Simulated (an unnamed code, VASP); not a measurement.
## Hf: VASP beside the unnamed code

```xyz
12
Lattice="6.1422 2.1277 0.0000 -4.9137 4.2554 0.0000 0.0000 0.0000 21.8752" Properties=species:S:1:pos:R:3 pbc="T T T"
Hf    1.2284    1.4185    7.0000
Hf   -1.2284    3.5462    7.0000
Hf    4.2995    2.4823    7.0000
Hf    1.8427    4.6100    7.0000
Hf   -0.6142    1.7731    9.3278
Hf   -3.0901    3.9342    9.2873
Hf    2.4953    2.8367    9.2873
Hf   -0.0194    4.9315    9.2873
Hf    1.2520    1.5557   11.8393
Hf   -1.3590    3.4980   11.8393
Hf    4.4066    2.3933   11.8393
Hf    1.8427    4.6100   11.7185
```

Alike in both runs: task single point; functional PBEsol; dispersion D4; k mesh 6 × 6 × 1; occupations methfessel-paxton of order 1, width 0.1 eV; no spin polarisation.

```csv
,VASP,unnamed code
version,VASP 6.6.1,unnamed code
potentials or method,"VASP PAW PBE potentials, release 64 (Hf_pv)","scalar-relativistic, plane waves, PAW"
plane-wave cutoff (eV),400,420
valence electrons in the cell,120,312
```

```tsv
	VASP	unnamed code	unnamed code less VASP
gap on the k mesh at the Fermi level (eV)	none	none	-
rms of the force components (eV/Å)	0.361	0.361	+0.0006
```

VASP's potentials were made for PBE, not for PBEsol, and the unnamed code warns of the same on its side. Atom by atom the forces differ by 0.017 eV/Å (rms over components). A gap of «none» marks a metal or a gap that the smearing closes. VASP's potentials hold 120 valence electrons a cell and the unnamed code's 312, so a difference there can come from the potentials and not from the codes.

Spin-orbit coupling is off throughout.

How long it took:

- unnamed code: 13 s of wall time on 1 NVIDIA H100 GPU, with 2 threads of an AMD EPYC 7R13 (Zen 3).

Each time is that of a single run on a shared host, so it is rough. A run may also have computed things that aren't shown. The unnamed code was a development build.
